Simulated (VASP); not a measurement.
# CaS in VASP: notebook

The runs below take CaS through single point, with PBE.

Program: VASP 6.6.1. These are calculated values, not measurements. Logs are shortened: lines on timing, memory, paths and dates and some standing lists are left out, and cuts for length are marked.

## 1. The cell of the first run

It takes space group Fm-3m (No. 225, cubic). The conventional cell has a = 5.686 Å, b = 5.686 Å, c = 5.686 Å, α = 90.00°, β = 90.00°, γ = 90.00°. Within 3.7 Å of Ca (site symmetry m-3m) lie 6 S at 2.84 Å. Within 3.7 Å of S (site symmetry m-3m) lie 6 Ca at 2.84 Å.

## 2. Single point, PBE

File INCAR:

```
PREC     = Accurate       # precision mode
ENCUT    = 500            # plane-wave cutoff, eV
EDIFF    = 1E-6           # SCF threshold, eV
ISMEAR   = 0              # smearing method
SIGMA    = 0.1            # smearing width, eV
LREAL    = False          # projectors in reciprocal space
LASPH    = True           # aspherical terms in the spheres
NELM     = 120            # most SCF steps
ALGO     = Normal         # electronic algorithm
ISIF     = 2              # what is computed and relaxed
LWAVE    = False          # write WAVECAR
LCHARG   = False          # write CHGCAR
GGA      = PE             # functional
ISYM     = 0            
NBANDS   = 78             # bands
GGA_COMPAT= False
```

File KPOINTS:

```
Automatic mesh
0
Gamma
  2 2 2
  0.5 0.5 0.5
```

File POSCAR:

```
CaS
1.0
    0.0000000000      5.6860000000     -5.6860000000
    5.6860000000      5.6860000000      0.0000000000
    5.6860000000      0.0000000000     -5.6860000000
Ca S
8 8
Direct
    0.5000000000      0.0000000000      0.5000000000
    0.5000000000      0.5000000000      0.5000000000
    0.0000000000      0.0000000000      0.5000000000
    0.0000000000      0.5000000000      0.5000000000
    0.5000000000      0.0000000000      0.0000000000
    0.5000000000      0.5000000000      0.0000000000
    0.0000000000      0.0000000000      0.0000000000
    0.0000000000      0.5000000000      0.0000000000
    0.2500000000      0.7500000000      0.2500000000
    0.2500000000      0.2500000000      0.2500000000
    0.7500000000      0.7500000000      0.2500000000
    0.7500000000      0.2500000000      0.2500000000
    0.2500000000      0.7500000000      0.7500000000
    0.2500000000      0.2500000000      0.7500000000
    0.7500000000      0.7500000000      0.7500000000
    0.7500000000      0.2500000000      0.7500000000
```

Potentials or basis: VASP PAW PBE potentials, release 64 (Ca_sv, S).

Launch:

```
cat potpaw_PBE.64/Ca_sv/POTCAR potpaw_PBE.64/S/POTCAR > POTCAR
mpirun -np 1 vasp_std > vasp.out
```

OUTCAR:

```text
PREC = Accurate
   ENCUT = 500
   EDIFF = 1E-6
   ISMEAR = 0
   LREAL = False
   LASPH = True
   NELM = 120
   ISIF = 2
   GGA = PE
   ISYM = 0

 ion  position               nearest neighbor table
   1  0.500  0.000  0.500-  10 2.84  11 2.84  12 2.84  13 2.84  14 2.84  15 2.84
   2  0.500  0.500  0.500-   9 2.84  11 2.84  12 2.84  13 2.84  14 2.84  16 2.84
   3  0.000  0.000  0.500-   9 2.84  10 2.84  12 2.84  13 2.84  15 2.84  16 2.84
   4  0.000  0.500  0.500-   9 2.84  10 2.84  11 2.84  14 2.84  15 2.84  16 2.84
   5  0.500  0.000  0.000-   9 2.84  10 2.84  11 2.84  14 2.84  15 2.84  16 2.84
   6  0.500  0.500  0.000-   9 2.84  10 2.84  12 2.84  13 2.84  15 2.84  16 2.84
[... 8 lines left out ...]
  15  0.750  0.750  0.750-   1 2.84   3 2.84   4 2.84   5 2.84   6 2.84   8 2.84
  16  0.750  0.250  0.750-   2 2.84   3 2.84   4 2.84   5 2.84   6 2.84   7 2.84

IMPORTANT INFORMATION: All symmetrisations will be switched off!
NOSYMM: (Re-)initialisation of all symmetry stuff for point group C_1.

----------------------------------------------------------------------------------------

                                     Primitive cell

  volume of cell :     367.6635

  direct lattice vectors                    reciprocal lattice vectors
     0.000000000  5.686000000 -5.686000000    -0.087935280  0.087935280 -0.087935280
     5.686000000  5.686000000  0.000000000     0.087935280  0.087935280  0.087935280
     5.686000000  0.000000000 -5.686000000     0.087935280 -0.087935280 -0.087935280

  length of vectors
     8.041218316  8.041218316  8.041218316     0.152308372  0.152308372  0.152308372

  position of ions in fractional coordinates (direct lattice)
     0.500000000  0.000000000  0.500000000
     0.500000000  0.500000000  0.500000000
     0.000000000  0.000000000  0.500000000
     0.000000000  0.500000000  0.500000000
     0.500000000  0.000000000  0.000000000
     0.500000000  0.500000000  0.000000000
[... 8 lines left out ...]
     0.750000000  0.750000000  0.750000000
     0.750000000  0.250000000  0.750000000

  ion indices of the primitive-cell ions
   primitive index   ion index
                 1           1
                 2           2
                 3           3
                 4           4
                 5           5
                 6           6
[... 8 lines left out ...]
                15          15
                16          16

----------------------------------------------------------------------------------------

 KPOINTS: Automatic mesh

Automatic generation of k-mesh.
 Grid dimensions read from file:
 generate k-points for:    2    2    2

 Generating k-lattice:

  Cartesian coordinates                     Fractional coordinates (reciprocal lattice)
    -0.043967640  0.043967640 -0.043967640     0.500000000  0.000000000  0.000000000
     0.043967640  0.043967640  0.043967640     0.000000000  0.500000000  0.000000000
     0.043967640 -0.043967640 -0.043967640     0.000000000  0.000000000  0.500000000

  Length of vectors
     0.076154186  0.076154186  0.076154186

  Shift w.r.t. Gamma in fractional coordinates (k-lattice)
     0.500000000  0.500000000  0.500000000

 Subroutine IBZKPT returns following result:
 ===========================================

 Found     16 irreducible k-points:

 Following reciprocal coordinates:
            Coordinates               Weight
  0.250000  0.250000  0.250000      2.000000
  0.250000  0.000000  0.000000      2.000000
  0.000000  0.000000 -0.250000      2.000000
  0.000000  0.250000  0.000000      2.000000
 -0.250000  0.250000  0.250000      2.000000
  0.250000 -0.250000  0.250000      2.000000
[... 8 lines left out ...]
  0.000000  0.250000  0.500000      2.000000
  0.500000  0.250000  0.000000      2.000000
   k-points           NKPTS =     16   k-points in BZ     NKDIM =     16   number of bands    NBANDS=     78
   number of dos      NEDOS =    301   number of ions     NIONS =     16
   total plane-waves  NPLWV = 216000
   dimension x,y,z NGX =    60 NGY =   60 NGZ =   60
   dimension x,y,z NGXF=   120 NGYF=  120 NGZF=  120
   ions per type =               8   8
   NGX,Y,Z   is equivalent  to a cutoff of  12.40, 12.40, 12.40 a.u.
   NGXF,Y,Z  is equivalent  to a cutoff of  24.81, 24.81, 24.81 a.u.
 SYSTEM =  unknown system
   PREC   = accura    normal or accurate (medium, high low for compatibility)
   ISTART =      0    job   : 0-new  1-cont  2-samecut
   ICHARG =      2    charge: 1-file 2-atom 10-const
   ISPIN  =      1    spin polarized calculation?
   LNONCOLLINEAR =      F non collinear calculations
   LSORBIT =      F    spin-orbit coupling
   LASPH  =      T    aspherical Exc in radial PAW
   ENCUT  =  500.0 eV  36.75 Ry    6.06 a.u.  14.66 14.66 14.66*2*pi/ulx,y,z
   NELM   =    120;   NELMIN=  2; NELMDL= -5     # of ELM steps
   EDIFF  = 0.1E-05   stopping-criterion for ELM
   LREAL  =      F    real-space projection
   EDIFFG = 0.1E-04   stopping-criterion for IOM
   NSW    =      0    number of steps for IOM
   IBRION =     -1    ionic relax: 0-MD 1-quasi-New 2-CG
   NFREE  =      0    steps in history (QN), initial steepest desc. (CG)
   ISIF   =      2    stress and relaxation
   ISYM   =      0    0-nonsym 1-usesym 2-fastsym
   POTIM  = 0.5000    time-step for ionic-motion
   TEBEG  =    0.0;   TEEND  =   0.0 temperature during run
   PSTRESS=    0.0 pullay stress
   NELECT =     128.0000    total number of electrons
   NUPDOWN=      -1.0000    fix difference up-down
   EMIN   =  10.00;   EMAX   =-10.00  energy-range for DOS
   EFERMI =   0.00;   METHOD = LEGACY
   ISMEAR =     0;   SIGMA  =   0.10  broadening in eV -4-tet -1-fermi 0-gaus
   EFERMI_NEDOS =   21; number of points for ismear=-14 and -15
   IALGO  =     38    algorithm
   IMIX   =      4    mixing-type and parameters
     AMIX     =   0.40;   BMIX     =  1.00
     AMIX_MAG =   1.60;   BMIX_MAG =  1.00
  volume/ion in A,a.u.               =      22.98       155.07
  Fermi-wavevector in a.u.,A,eV,Ry     =   1.151670  2.176340 18.045996  1.326343
  Thomas-Fermi vector in A             =   2.288326
   LORBIT       =      0    0 simple, 1 ext, 2 COOP (PROOUT), +10 PAW based schemes
   GGA     = PE    functional components
   LHFCALC =     F    Hartree Fock is set to
   AEXX    =    0.0000 exact exchange contribution
   IVDW    =     0    specifies the selected vdW correction
   LEPSILON=     F    determine dielectric tensor
   LRPA    =     F    only Hartree local field effects (RPA)
 non-spin polarized calculation
 Gauss-broadening in eV      SIGMA  =   0.10
  energy-cutoff  :      500.00
  volume of cell :      367.66
 maximum number of plane-waves:      9354
 NGX is ok and might be reduce to    60
   NGX = 29   NGY = 29   NGZ = 29

 number of electron     128.0000030 magnetization

 Free energy of the ion-electron system (eV)
  ---------------------------------------------------
  ext. energy  EPLUGINS =         0.00000000
  ---------------------------------------------------
  free energy    TOTEN  =       -82.90310660 eV

  energy without entropy =      -82.90310660  energy(sigma->0) =      -82.90310660

 E-fermi :   3.0483     XC(G=0):  -9.3357

 val. band max:        2.5343527910   @ k =   0.0000   0.0000  -0.2500
 cond. band min:       5.5685227621   @ k =   0.2500   0.2500   0.2500
 fundamental gap:      3.0341699710
 Fermi energy:         3.0482795236

 k-point     1 :       0.2500    0.2500    0.2500
  band No.  band energies     occupation
      1     -36.4173      2.00000
      2     -36.4091      2.00000
      3     -36.4068      2.00000
      4     -36.4068      2.00000
      5     -36.4068      2.00000
      6     -36.4043      2.00000
[... 68 lines left out ...]
     75       7.7089      0.00000
     76       7.9351      0.00000

 k-point     2 :       0.2500    0.0000    0.0000
  band No.  band energies     occupation
      1     -36.4173      2.00000
      2     -36.4091      2.00000
      3     -36.4068      2.00000
      4     -36.4068      2.00000
      5     -36.4068      2.00000
      6     -36.4043      2.00000
[... 68 lines left out ...]
     75       7.7089      0.00000
     76       7.9351      0.00000

 k-point     3 :       0.0000    0.0000   -0.2500
  band No.  band energies     occupation
      1     -36.4173      2.00000
      2     -36.4091      2.00000
      3     -36.4068      2.00000
      4     -36.4068      2.00000
      5     -36.4068      2.00000
      6     -36.4043      2.00000
[... 1016 lines left out ...]
     75       7.9178      0.00000
     76       8.3103      0.00000

 k-point    16 :       0.5000    0.2500    0.0000
  band No.  band energies     occupation
      1     -36.4135      2.00000
      2     -36.4107      2.00000
      3     -36.4080      2.00000
      4     -36.4069      2.00000
      5     -36.4069      2.00000
      6     -36.4053      2.00000
[... 68 lines left out ...]
     75       7.9178      0.00000
     76       8.3131      0.00000
 [bands above 76 left out]

------------------------ aborting loop because EDIFF is reached ----------------------------------------

  FORCE on cell =-STRESS in cart. coord.  units (eV):
  Direction    XX          YY          ZZ          XY          YZ          ZX
  --------------------------------------------------------------------------------------
  -------------------------------------------------------------------------------------
  Total        2.1598290      2.1598075      2.1598285      0.0000061     -0.0000039      0.0000296
  in kB        9.4119452      9.4118515      9.4119429      0.0000265     -0.0000172      0.0001289
  external PRESSURE =       9.4119132 kB  Pullay stress =       0.0000000 kB

 VOLUME and BASIS-vectors are now :
 -----------------------------------------------------------------------------
  energy-cutoff  :      500.00
  volume of cell :      367.66
      direct lattice vectors                 reciprocal lattice vectors
     0.000000000  5.686000000 -5.686000000    -0.087935280  0.087935280 -0.087935280
     5.686000000  5.686000000  0.000000000     0.087935280  0.087935280  0.087935280
     5.686000000  0.000000000 -5.686000000     0.087935280 -0.087935280 -0.087935280

 POSITION                                       TOTAL-FORCE (eV/Angst)
 -----------------------------------------------------------------------------------
      2.84300      2.84300     -5.68600         0.000014     -0.000016      0.000005
      5.68600      5.68600     -5.68600        -0.000012     -0.000008      0.000005
      2.84300      0.00000     -2.84300         0.000015     -0.000004      0.000006
      5.68600      2.84300     -2.84300        -0.000005      0.000001      0.000009
      0.00000      2.84300     -2.84300        -0.000003      0.000013     -0.000011
      2.84300      5.68600     -2.84300         0.000001     -0.000011     -0.000011
[... 8 lines left out ...]
      8.52900      8.52900     -8.52900         0.000003      0.000006     -0.000006
      5.68600      5.68600     -8.52900        -0.000002      0.000006     -0.000000
 -----------------------------------------------------------------------------------
    total drift:                               -0.000009     -0.000075      0.000043

  FREE ENERGIE OF THE ION-ELECTRON SYSTEM (eV)
  ---------------------------------------------------
  free  energy   TOTEN  =       -82.9031066020 eV

  energy  without entropy=      -82.9031066020  energy(sigma->0) =      -82.90310660
```

It took 11 min on 1 thread of Intel Xeon Platinum 8259CL at 2.50GHz (Skylake/Cascade Lake), shared host; peak memory 0.68 GiB.

Results:

```yaml
Free_energy: -82.9031 eV
Pressure: 0.9 GPa
Band_gap_on_the_k_mesh: 3.03 eV
```

Levels at points of the mesh, in eV from the valence-band top:
```
           k point  band 61  band 62  band 63  band 64  band 65  band 66  band 67  band 68
(0.25, 0.25, 0.25)    -0.64    -0.44     0.00     0.00     3.03     3.03     3.03     4.39
```

A k mesh can miss the band edges.

## 3. Single point, PBE (dynamics (nvt nose hoover) at 200 K, volume x 1.0, from the last frame before)

File INCAR:

```
ALGO = Normal ; EDIFF = 1E-6
ENCUT = 400 ; GGA = PE
GGA_COMPAT = F ; ISIF = 2
ISMEAR = -1 ; LASPH = T
LCHARG = F ; LREAL = F
LWAVE = F ; NBANDS = 78
NELM = 120 ; PREC = Accurate
SIGMA = 0.02
```

KPOINTS is that of step 2.

File POSCAR:

```
CaS
1.0
    0.0000000000      5.6860000000     -5.6860000000
    5.6860000000      5.6860000000      0.0000000000
    5.6860000000      0.0000000000     -5.6860000000
Ca S
8 8
Direct
    0.5143861238     -0.0038827823      0.4915728983
    0.4892704889      0.5034665846      0.5033165670
    0.0128468167     -0.0121871263      0.5012864931
   -0.0093350334      0.5099521632      0.5002973971
    0.5040546957      0.0012409427     -0.0090627858
    0.5084063489      0.5019413472     -0.0111866866
   -0.0086570524      0.0080328878      0.0068869152
    0.0061817622      0.4897923848     -0.0056840485
    0.2400154766      0.7527722476      0.2521343651
    0.2482654766      0.2465292824      0.2564914703
    0.7523503342      0.7471661977      0.2536535350
    0.7447719838      0.2605924200      0.2681982941
    0.2574215617      0.7435272599      0.7520165318
    0.2517023391      0.2456522160      0.7386196799
    0.7438993141      0.7463857721      0.7565641048
    0.7401290890      0.2594293000      0.7505406261
```

Potentials or basis: VASP PAW PBE potentials, release 64 (Ca_sv, S).

Launch:

```
cat potpaw_PBE.64/Ca_sv/POTCAR potpaw_PBE.64/S/POTCAR > POTCAR
mpirun -np 1 vasp_std > vasp.out
```

Run time: 9.9 min. Hardware: 1 thread of Intel Xeon Platinum 8259CL at 2.50GHz (Skylake/Cascade Lake), shared host; peak memory 0.48 GiB.

Results (log left out):

- Free energy: -82.6053 eV
- Pressure: 1.2 GPa
- Largest force: 0.856 eV/Å
- Band gap on the k mesh: 2.97 eV

Forces on the atoms (eV/Å):
```
Ca   0.279 -0.219  0.309
Ca  -0.006  0.190 -0.071
Ca   0.466  0.123  0.151
Ca  -0.498 -0.124 -0.166
Ca   0.340 -0.158 -0.108
Ca   0.443 -0.587 -0.141
Ca  -0.289 -0.011  0.062
Ca   0.371  0.136 -0.259
S   -0.159  0.253 -0.073
S   -0.210  0.186  0.086
S   -0.166  0.100  0.389
S   -0.821 -0.072  0.232
S    0.275 -0.088  0.249
S    0.364 -0.094 -0.178
S   -0.058  0.424 -0.145
S   -0.330 -0.057 -0.338
```

Stress tensor (GPa, compression positive):
```
1.44 0.00 0.06
0.00 1.12 0.00
0.06 0.00 1.06
```

Levels at points of the mesh, in eV from the valence-band top:
| k point | band 60 | band 61 | band 62 | band 63 | band 64 | band 65 | band 66 | band 67 | band 68 | band 69 |
| --- | --- | --- | --- | --- | --- | --- | --- | --- | --- | --- |
| (0.25, 0.25, 0.25) | -0.62 | -0.61 | -0.44 | -0.01 | 0.00 | 2.97 | 3.01 | 3.05 | 4.35 | 4.58 |
